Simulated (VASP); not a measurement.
A run of VASP 6.6.1:

Contents of INCAR:

```
SYSTEM = LiZn12
  PREC = Accurate
  ENCUT = 520
  EDIFF = 1E-7
  ISMEAR = -1
  SIGMA = 0.05
  LREAL = .FALSE.
  LASPH = .TRUE.
  NELM = 100
  ALGO = Normal
  ISIF = 2
  LWAVE = .FALSE.
  LCHARG = .FALSE.
  GGA = PE
  NBANDS = 86
  LUSENCCL = .FALSE.
```

The input KPOINTS:

```
Automatic mesh
0
G
  2 2 2
  0 0 0
```

POSCAR

```
LiZn12
1.0
    5.3200000000      0.0000000000      0.0000000000
   -3.9900000000      6.9108830000      0.0000000000
    0.0000000000      0.0000000000      4.9369600000
Zn Li
12 1
Direct
   -0.0677867531      0.0108958580      0.0055094633
    0.1084302624      0.1533957383      0.5581977573
   -0.0201704688      0.3859130592      0.0625891237
    0.2194729303      0.5406255612      0.5674747213
   -0.1332856735      0.6452431621     -0.2760403163
    0.3431109589      0.9186090981      0.7305507843
    0.4569904255      0.0992203167      0.1731834975
    0.7425740621      0.2442090251      0.5857855847
    0.4176327290      0.3694752176     -0.1409571882
    0.5223122994      0.4252133917      0.3017646487
    0.4597888754      0.6982899291      0.0070083614
    0.7135569246      0.8376498343      0.4318852087
    1.0981747001      0.7820274197      0.2370892209
```

Potentials or basis: VASP PAW PBE potentials, release 64 (Zn, Li_sv).

The run is started by

```sh
$ cat potpaw_PBE.64/Zn/POTCAR potpaw_PBE.64/Li_sv/POTCAR > POTCAR
$ mpirun -np 1 vasp_std > vasp.out
```

Hardware: 1 × NVIDIA H100 80GB with 1 thread of AMD EPYC 7R13 Processor (Zen 3), with other jobs on the host.

Problem. Estimate the wall time of this run.

Solution. It took 35 s on 1 × NVIDIA H100 80GB with 1 thread of AMD EPYC 7R13 Processor (Zen 3) (shared host), peak memory 1.3 GiB. Counts: scf iterations 19, k points 8.
